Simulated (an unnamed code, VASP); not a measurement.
## One calculation of PtS2, two programs

```xyz
6
Lattice="3.5414 0.0000 0.0000 -1.7707 3.0670 0.0000 0.0000 0.0000 22.4672" Properties=species:S:1:pos:R:3 pbc="T T T"
S     1.7707    1.0223    4.5000
S     0.0000    2.0447    6.9836
S     1.1805    3.0670   10.2736
S    -0.5902    4.0893   12.7572
Pt    0.0000    0.0000    5.7418
Pt   -0.5902    2.0447   11.5154
```

Alike in both runs: task single point; functional PBE; dispersion D3(BJ); k mesh 9 × 9 × 1; occupations gaussian, width 0.05 eV; no spin polarisation.

```csv
,VASP,unnamed code
version,VASP 6.6.1,unnamed code
potentials or method,"VASP PAW PBE potentials, release 64 (S, Pt)","scalar-relativistic, plane waves, PAW"
plane-wave cutoff (eV),520,420
valence electrons in the cell,44,60
```

```csv
,VASP,unnamed code,unnamed code less VASP
gap on the k mesh at the Fermi level (eV),1.40,1.39,-0.006
least direct gap on the mesh (eV),1.51,1.51,-0.007
rms of the force components (eV/Å),0.029,0.028,-0.0010
```

VASP's potentials hold 44 valence electrons a cell and the unnamed code's 60, so a difference there can come from the potentials and not from the codes.

Spin-orbit coupling is off throughout.

How long it took:

|  | VASP | unnamed code |
| --- | --- | --- |
| wall time | not given | 46 s |
| run on | 1 core | 1 thread |
| processor | AMD EPYC 7571 | AMD EPYC 7R43 (Zen 3) |
| launch command | `mpirun -np 1 vasp_std > vasp.out` | `dft run input.yaml --threads 1 --pin off --max-ram 3072MiB --backend cpu --events-out ev --progress --plain --runs-dir out` |

Each time is that of a single run on a host shared with other jobs, which can slow it. A run may also have computed things that aren't shown. The unnamed code was a development build. These times show the scale of the cost.
